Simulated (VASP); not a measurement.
Here is a VASP 6.6.1 calculation.

INCAR

```
SYSTEM = Ta16Si
PREC     = Accurate       ! precision mode
ENCUT    = 520            ! plane-wave cutoff, eV
EDIFF    = 1E-6           ! SCF threshold, eV
ISMEAR   = 0              ! smearing method
SIGMA    = 0.1            ! smearing width, eV
LREAL    = Auto         
LASPH    = .TRUE.         ! aspherical terms in the spheres
NELM     = 100            ! most SCF steps
ALGO     = Normal         ! electronic algorithm
ISIF     = 2              ! what is computed and relaxed
LWAVE    = .FALSE.        ! write WAVECAR
LCHARG   = .FALSE.        ! write CHGCAR
LDIPOL   = .TRUE.       
IDIPOL   = 3            
DIPOL    = 0.5 0.5 0.329
GGA      = PE             ! functional
NBANDS   = 104            ! bands
```

Contents of KPOINTS:

```
regular mesh
0
G
  4 4 1
  0 0 0
```

Contents of POSCAR:

```
Ta16Si
1.0
    6.6379342679      0.0000000000      0.0000000000
    0.0000000000      6.6379342679      0.0000000000
    0.0000000000      0.0000000000     20.2996559574
Ta Si
16 1
Direct
    0.2500000000      0.2500000000      0.1970476745
    0.2500000000      0.7500000000      0.1970476745
    0.7500000000      0.2500000000      0.1970476745
    0.7500000000      0.7500000000      0.1970476745
    0.0000000000      0.0000000000      0.2787970190
    0.0000000000      0.5000000000      0.2787970190
    0.5000000000      0.0000000000      0.2787970190
    0.5000000000      0.5000000000      0.2787970190
    0.2500000000      0.2500000000      0.3599139064
    0.2500000000      0.7500000000      0.3599139064
    0.7500000000      0.2500000000      0.3599139064
    0.7500000000      0.7500000000      0.3599139064
    0.0000000000      0.0000000000      0.4334879357
    0.0000000000      0.5000000000      0.4334879357
    0.5000000000      0.0000000000      0.4334879357
    0.5000000000      0.5000000000      0.4334879357
    0.1250000000      0.1875000000      0.5211796957
```

Potentials or basis: VASP PAW PBE potentials, release 64 (Ta_pv, Si).

Launch:

```console
$ cat potpaw_PBE.64/Ta_pv/POTCAR potpaw_PBE.64/Si/POTCAR > POTCAR
$ mpirun -np 1 vasp_std > vasp.out
```

Predict the band gap on the k mesh.

zero (bands 90 and 91 overlap by 0.73 eV).

Estimate the largest force.

2.920 eV/Å.

Forces on the atoms (eV/Å):
```
Ta   0.002  0.009  0.923
Ta  -0.035  0.009  0.809
Ta   0.028 -0.028  0.780
Ta   0.056  0.047  0.789
Ta   0.114  0.118 -1.180
Ta   0.065 -0.036 -0.850
Ta   0.016  0.078 -0.719
Ta  -0.065 -0.072 -0.747
Ta  -0.199 -0.096 -0.114
Ta   0.353 -0.170 -0.403
Ta  -0.227  0.166 -0.454
Ta  -0.104 -0.018 -0.162
Ta  -1.477 -1.829 -0.774
Ta  -0.099 -0.441  1.272
Ta  -0.342 -0.026  0.652
Ta  -0.004  0.084  0.162
Si   1.916  2.204  0.018
```

Caveat: spin-orbit coupling is left out, which moves the levels of the heavy elements.

Timing: the PBE single point behind this (17 atoms in its input) took 28 min of wall time on one MPI rank of Intel Xeon 6975P-C (Granite Rapids). The host was shared with other jobs.
